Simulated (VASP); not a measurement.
# HfB in VASP: further runs

The runs below take HfB through single point, with PBE.

All numbers are computed with VASP 6.6.1; they aren't measurements. Logs are shortened: lines on timing, memory, paths and dates and some standing lists are left out, and cuts for length are marked.

## (1) The cell of the first run

Symmetry: Fm-3m, No. 225, cubic system. Conventional cell: a = 4.389 Å, b = 4.389 Å, c = 4.389 Å, α = 90.00°, β = 90.00°, γ = 90.00°. Within 2.9 Å of Hf (site symmetry m-3m) lie 6 B at 2.19 Å. Within 2.9 Å of B (site symmetry m-3m) lie 6 Hf at 2.19 Å.

## (2) Single point, PBE (strain -0.050 along x and y, -0.050 along z)

INCAR reads:

```
PREC = Accurate
ENCUT = 500
EDIFF = 1E-6
ISMEAR = 0
SIGMA = 0.15
LREAL = F
LASPH = T
NELM = 120
ALGO = Normal
ISIF = 2
LWAVE = F
LCHARG = F
GGA = PE
NBANDS = 14
GGA_COMPAT = F
```

KPOINTS reads:

```
regular mesh
0
Gamma
  18 18 18
```

POSCAR reads:

```
HfB
1.0
    0.0000000000      2.1945000000      2.1945000000
    2.1945000000      0.0000000000      2.1945000000
    2.1945000000      2.1945000000      0.0000000000
Hf B
1 1
Direct
    0.5000000000      0.5000000000      0.5000000000
    0.0000000000      0.0000000000      0.0000000000
```

Potentials or basis: VASP PAW PBE potentials, release 64 (Hf_pv, B).

On the command line:

```console
cat potpaw_PBE.64/Hf_pv/POTCAR potpaw_PBE.64/B/POTCAR > POTCAR
mpirun -np 1 vasp_std > vasp.out
```

OUTCAR:

```text
PREC = Accurate
   ENCUT = 500
   EDIFF = 1E-6
   ISMEAR = 0
   LREAL = F
   LASPH = T
   NELM = 120
   ISIF = 2
   GGA = PE

 ion  position               nearest neighbor table
   1  0.500  0.500  0.500-   2 2.19   2 2.19   2 2.19   2 2.19   2 2.19   2 2.19
   2  0.000  0.000  0.000-   1 2.19   1 2.19   1 2.19   1 2.19   1 2.19   1 2.19

  LATTYP: Found a face centered cubic cell.
 ALAT       =     4.3890000000

  Lattice vectors:

 A1 = (   0.0000000000,   2.1945000000,   2.1945000000)
 A2 = (   2.1945000000,   0.0000000000,   2.1945000000)
 A3 = (   2.1945000000,   2.1945000000,   0.0000000000)

Analysis of symmetry for initial positions (statically):
=====================================================================
 Subroutine PRICEL returns:
 Original cell was already a primitive cell.

 Routine SETGRP: Setting up the symmetry group for a
 face centered cubic supercell.

 Subroutine GETGRP returns: Found 48 space group operations
 (whereof 48 operations were pure point group operations)
 out of a pool of 48 trial point group operations.

The static configuration has the point symmetry O_h .

Analysis of symmetry for dynamics (positions and initial velocities):
=====================================================================
 Subroutine PRICEL returns:
 Original cell was already a primitive cell.

 Routine SETGRP: Setting up the symmetry group for a
 face centered cubic supercell.

 Subroutine GETGRP returns: Found 48 space group operations
 (whereof 48 operations were pure point group operations)
 out of a pool of 48 trial point group operations.

The dynamic configuration has the point symmetry O_h .

 Subroutine INISYM returns: Found 48 space group operations
 (whereof 48 operations are pure point group operations),
 and found     1 'primitive' translations

----------------------------------------------------------------------------------------

                                     Primitive cell

  volume of cell :      21.1367

  direct lattice vectors                    reciprocal lattice vectors
     0.000000000  2.194500000  2.194500000    -0.227842333  0.227842333  0.227842333
     2.194500000  0.000000000  2.194500000     0.227842333 -0.227842333  0.227842333
     2.194500000  2.194500000  0.000000000     0.227842333  0.227842333 -0.227842333

  length of vectors
     3.103491663  3.103491663  3.103491663     0.394634497  0.394634497  0.394634497

  position of ions in fractional coordinates (direct lattice)
     0.500000000  0.500000000  0.500000000
     0.000000000  0.000000000  0.000000000

  ion indices of the primitive-cell ions
   primitive index   ion index
                 1           1
                 2           2

----------------------------------------------------------------------------------------

 KPOINTS: regular mesh

Automatic generation of k-mesh.
 Grid dimensions read from file:
 generate k-points for:   18   18   18

 Generating k-lattice:

  Cartesian coordinates                     Fractional coordinates (reciprocal lattice)
    -0.012657907  0.012657907  0.012657907     0.055555556  0.000000000  0.000000000
     0.012657907 -0.012657907  0.012657907     0.000000000  0.055555556  0.000000000
     0.012657907  0.012657907 -0.012657907     0.000000000  0.000000000  0.055555556

  Length of vectors
     0.021924139  0.021924139  0.021924139

  Shift w.r.t. Gamma in fractional coordinates (k-lattice)
     0.000000000  0.000000000  0.000000000

 Subroutine IBZKPT returns following result:
 ===========================================

 Found    195 irreducible k-points:

 Following reciprocal coordinates:
            Coordinates               Weight
  0.000000  0.000000  0.000000      1.000000
  0.055556  0.000000  0.000000      8.000000
  0.111111  0.000000  0.000000      8.000000
  0.166667  0.000000  0.000000      8.000000
  0.222222  0.000000  0.000000      8.000000
  0.277778  0.000000  0.000000      8.000000
[... 16 lines left out ...]
 -0.277778  0.055556  0.000000     24.000000
 -0.222222  0.055556  0.000000     24.000000
 [... further k-points ...]
   k-points           NKPTS =    195   k-points in BZ     NKDIM =    195   number of bands    NBANDS=     14
   number of dos      NEDOS =    301   number of ions     NIONS =      2
   total plane-waves  NPLWV =  13824
   dimension x,y,z NGX =    24 NGY =   24 NGZ =   24
   dimension x,y,z NGXF=    48 NGYF=   48 NGZF=   48
   ions per type =               1   1
   NGX,Y,Z   is equivalent  to a cutoff of  12.86, 12.86, 12.86 a.u.
   NGXF,Y,Z  is equivalent  to a cutoff of  25.71, 25.71, 25.71 a.u.
 SYSTEM =  unknown system
   PREC   = accura    normal or accurate (medium, high low for compatibility)
   ISTART =      0    job   : 0-new  1-cont  2-samecut
   ICHARG =      2    charge: 1-file 2-atom 10-const
   ISPIN  =      1    spin polarized calculation?
   LNONCOLLINEAR =      F non collinear calculations
   LSORBIT =      F    spin-orbit coupling
   LASPH  =      T    aspherical Exc in radial PAW
   ENCUT  =  500.0 eV  36.75 Ry    6.06 a.u.   5.66  5.66  5.66*2*pi/ulx,y,z
   NELM   =    120;   NELMIN=  2; NELMDL= -5     # of ELM steps
   EDIFF  = 0.1E-05   stopping-criterion for ELM
   LREAL  =      F    real-space projection
   EDIFFG = 0.1E-04   stopping-criterion for IOM
   NSW    =      0    number of steps for IOM
   IBRION =     -1    ionic relax: 0-MD 1-quasi-New 2-CG
   NFREE  =      0    steps in history (QN), initial steepest desc. (CG)
   ISIF   =      2    stress and relaxation
   ISYM   =      2    0-nonsym 1-usesym 2-fastsym
   POTIM  = 0.5000    time-step for ionic-motion
   TEBEG  =    0.0;   TEEND  =   0.0 temperature during run
   PSTRESS=    0.0 pullay stress
   NELECT =      13.0000    total number of electrons
   NUPDOWN=      -1.0000    fix difference up-down
   EMIN   =  10.00;   EMAX   =-10.00  energy-range for DOS
   EFERMI =   0.00;   METHOD = LEGACY
   ISMEAR =     0;   SIGMA  =   0.15  broadening in eV -4-tet -1-fermi 0-gaus
   EFERMI_NEDOS =   21; number of points for ismear=-14 and -15
   IALGO  =     38    algorithm
   IMIX   =      4    mixing-type and parameters
     AMIX     =   0.40;   BMIX     =  1.00
     AMIX_MAG =   1.60;   BMIX_MAG =  1.00
  volume/ion in A,a.u.               =      10.57        71.32
  Fermi-wavevector in a.u.,A,eV,Ry     =   1.392228  2.630929 26.372156  1.938299
  Thomas-Fermi vector in A             =   2.515991
   LORBIT       =      0    0 simple, 1 ext, 2 COOP (PROOUT), +10 PAW based schemes
   GGA     = PE    functional components
   LHFCALC =     F    Hartree Fock is set to
   AEXX    =    0.0000 exact exchange contribution
   IVDW    =     0    specifies the selected vdW correction
   LEPSILON=     F    determine dielectric tensor
   LRPA    =     F    only Hartree local field effects (RPA)
 non-spin polarized calculation
 Gauss-broadening in eV      SIGMA  =   0.15
  energy-cutoff  :      500.00
  volume of cell :       21.14
 maximum number of plane-waves:       548
   NGX = 11   NGY = 11   NGZ = 11

 number of electron      13.0000002 magnetization

 Free energy of the ion-electron system (eV)
  ---------------------------------------------------
  ext. energy  EPLUGINS =         0.00000000
  ---------------------------------------------------
  free energy    TOTEN  =       -15.92545703 eV

  energy without entropy =      -15.91446271  energy(sigma->0) =      -15.91995987

 E-fermi :   6.1579     XC(G=0): -13.0583

 val. band max:        6.1512947282   @ k =  -0.3889   0.3889   0.1111
 cond. band min:       6.1726003595   @ k =  -0.2222   0.0556   0.0000
 fundamental gap:      0.0213056313
 Fermi energy:         6.1578877747

 k-point     1 :       0.0000    0.0000    0.0000
  band No.  band energies     occupation
      1     -21.3069      2.00000
      2     -21.3069      2.00000
      3     -21.3069      2.00000
      4      -3.8460      2.00000
      5       8.4951      0.00000
      6       8.4951      0.00000
      7       8.4951      0.00000
      8      10.6020      0.00000
      9      10.6020      0.00000
     10      10.6020      0.00000
     11      10.9957      0.00000
     12      10.9957      0.00000
     13      18.4581      0.00000
     14      21.6538      0.00000

 k-point     2 :       0.0556    0.0000    0.0000
  band No.  band energies     occupation
      1     -21.3491      2.00000
      2     -21.3107      2.00000
      3     -21.3107      2.00000
      4      -3.7341      2.00000
      5       8.1285      0.00000
      6       8.4556      0.00000
      7       8.4556      0.00000
      8       9.7274      0.00000
      9       9.7274      0.00000
     10      10.8223      0.00000
     11      12.1249      0.00000
     12      12.1249      0.00000
     13      18.7392      0.00000
     14      21.7422      0.00000

 k-point     3 :       0.1111    0.0000    0.0000
  band No.  band energies     occupation
      1     -21.4689      2.00000
      2     -21.3218      2.00000
      3     -21.3218      2.00000
      4      -3.4088      2.00000
      5       7.3456      0.00000
      6       7.9862      0.00000
      7       7.9862      0.00000
      8       9.3973      0.00000
      9       9.3973      0.00000
     10      11.2054      0.00000
     11      13.5635      0.00000
     12      13.5635      0.00000
     13      19.5437      0.00000
     14      21.9657      0.00000
[... 324 lines left out ...]
 k-point    23 :      -0.2778    0.0556    0.0000
  band No.  band energies     occupation
      1     -22.1405      2.00000
      2     -21.4363      2.00000
      3     -21.3720      2.00000
      4      -1.1982      2.00000
      5       4.4577      2.00000
      6       5.3634      2.00000
      7       5.6182      2.00000
      8      10.9251      0.00000
      9      11.7259      0.00000
     10      12.7453      0.00000
     11      17.9811      0.00000
     12      19.7733      0.00000
     13      20.6720      0.00000
     14      22.2965      0.00000

 k-point    24 :      -0.2222    0.0556    0.0000
  band No.  band energies     occupation
      1     -21.9341      2.00000
      2     -21.4136      2.00000
      3     -21.3492      2.00000
      4      -1.9351      2.00000
      5       5.2481      2.00000
      6       5.9477      1.95247
      7       6.1726      0.88968
      8      10.1328      0.00000
      9      11.0968      0.00000
     10      12.2428      0.00000
     11      16.4300      0.00000
     12      18.1498      0.00000
     13      21.7198      0.00000
     14      22.2944      0.00000

 [... further k-points ...]

------------------------ aborting loop because EDIFF is reached ----------------------------------------

  FORCE on cell =-STRESS in cart. coord.  units (eV):
  Direction    XX          YY          ZZ          XY          YZ          ZX
  --------------------------------------------------------------------------------------
  -------------------------------------------------------------------------------------
  Total       11.5376074     11.5376074     11.5376074     -0.0000000      0.0000000      0.0000000
  in kB      874.5599519    874.5599519    874.5599519     -0.0000000      0.0000000      0.0000000
  external PRESSURE =     874.5599519 kB  Pullay stress =       0.0000000 kB

 VOLUME and BASIS-vectors are now :
 -----------------------------------------------------------------------------
  energy-cutoff  :      500.00
  volume of cell :       21.14
      direct lattice vectors                 reciprocal lattice vectors
     0.000000000  2.194500000  2.194500000    -0.227842333  0.227842333  0.227842333
     2.194500000  0.000000000  2.194500000     0.227842333 -0.227842333  0.227842333
     2.194500000  2.194500000  0.000000000     0.227842333  0.227842333 -0.227842333

 POSITION                                       TOTAL-FORCE (eV/Angst)
 -----------------------------------------------------------------------------------
      2.19450      2.19450      2.19450         0.000000     -0.000000     -0.000000
      0.00000      0.00000      0.00000        -0.000000      0.000000      0.000000
 -----------------------------------------------------------------------------------
    total drift:                               -0.000000     -0.000000      0.000000

  FREE ENERGIE OF THE ION-ELECTRON SYSTEM (eV)
  ---------------------------------------------------
  free  energy   TOTEN  =       -15.9254570308 eV

  energy  without entropy=      -15.9144627064  energy(sigma->0) =      -15.91995987
```

Run time: 31 s. Hardware: 1 thread of Intel Xeon 8481C, shared host; peak memory 0.18 GiB.

Results:

```yaml
Free_energy: -15.9255 eV
Pressure: 87.5 GPa
Band_gap_on_the_k_mesh: zero (an odd number of electrons rules out a gap without spin polarisation)
```

Caveat: the cell differs from its parent crystal (strain -0.050 along x and y, -0.050 along z); the cell stands under pressure; spin-orbit coupling is left out, which moves the levels of the heavy elements; an odd number of electrons without spin polarisation forces a metal; a magnetic or distorted state may lie lower.

## (3) Single point, PBE (strain -0.025 along x and y, +0.000 along z)

INCAR reads:

```
PREC     = Accurate       # precision mode
ENCUT    = 500            # plane-wave cutoff, eV
EDIFF    = 1E-6           # SCF threshold, eV
ISMEAR   = 0              # smearing method
SIGMA    = 0.15           # smearing width, eV
LREAL    = False          # projectors in reciprocal space
LASPH    = True           # aspherical terms in the spheres
NELM     = 120            # most SCF steps
ALGO     = Normal         # electronic algorithm
ISIF     = 2              # what is computed and relaxed
LWAVE    = False          # write WAVECAR
LCHARG   = False          # write CHGCAR
GGA      = PE             # functional
NBANDS   = 14             # bands
GGA_COMPAT= False
```

KPOINTS reads:

```
Automatic mesh
0
Gamma
  18 18 18
```

POSCAR reads:

```
HfB
1.0
    0.0000000000      2.2522500000      2.3100000000
    2.2522500000      0.0000000000      2.3100000000
    2.2522500000      2.2522500000      0.0000000000
Hf B
1 1
Direct
    0.5000000000      0.5000000000      0.5000000000
    0.0000000000      0.0000000000      0.0000000000
```

Potentials or basis: VASP PAW PBE potentials, release 64 (Hf_pv, B).

On the command line:

```console
cat potpaw_PBE.64/Hf_pv/POTCAR potpaw_PBE.64/B/POTCAR > POTCAR
mpirun -np 1 vasp_std > vasp.out
```

Wall time 100 s (1 thread of Intel Xeon 8481C, shared host); peak memory 0.27 GiB.

Results (log left out):

```
Free energy            : -16.8465 eV
Pressure               : 46.6 GPa
Band gap on the k mesh : zero (an odd number of electrons rules out a gap without spin polarisation)
```

Stress tensor (GPa, compression positive):
```
51.66  0.00  0.00
 0.00 51.66  0.00
 0.00  0.00 36.46
```

Levels at points of the mesh, in eV from the Fermi level:
```tsv
k point	band 5	band 6	band 7	band 8	band 9	band 10
(0.00, 0.00, 0.00)	2.03	2.36	2.36	3.97	4.18	4.18
(0.50, 0.00, 0.00)	-3.84	-1.53	-1.43	6.78	7.00	8.05
(0.50, 0.50, 0.00)	-1.22	-0.96	2.70	2.70	6.56	8.37
(0.50, 0.00, 0.50)	-1.26	-0.61	2.41	2.58	6.58	8.18
```

Caveat: the cell differs from its parent crystal (strain -0.025 along x and y, +0.000 along z); the stress differs along the axes, from 36 to 52 GPa; spin-orbit coupling is left out, which moves the levels of the heavy elements; an odd number of electrons without spin polarisation forces a metal; a magnetic or distorted state may lie lower.

The gap in the log of VASP goes by the Fermi energy; the results here count the filled bands.